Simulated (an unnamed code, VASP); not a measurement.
# Zr: VASP beside the unnamed code

```
Zr
1.0
     3.26112    0.00000    0.00000
    -1.63056    2.82421    0.00000
     0.00000    0.00000    5.20012
Zr
2
Direct
  0.33333 0.66667 0.25000
  0.66667 0.33333 0.75000
```

Alike in both runs: task single point; functional RPBE; k mesh 18 × 18 × 10; occupations fermi-dirac, width 0.05 eV; collinear spin.

|  | VASP | unnamed code |
| --- | --- | --- |
| version | VASP 6.6.1 | unnamed code |
| potentials or method | VASP PAW PBE potentials, release 64 (Zr_sv) | plane waves (420 eV) with PAW, scalar-relativistic |
| plane-wave cutoff (eV) | 520 | 420 |
| valence electrons in the cell | 24 | 24 |

```csv
,VASP,unnamed code,unnamed code less VASP
net moment per atom (μB),0.00,0.00,0.000
```

VASP's potentials were made for PBE, not for RPBE. The unnamed code's warnings: seeded moment not kept.
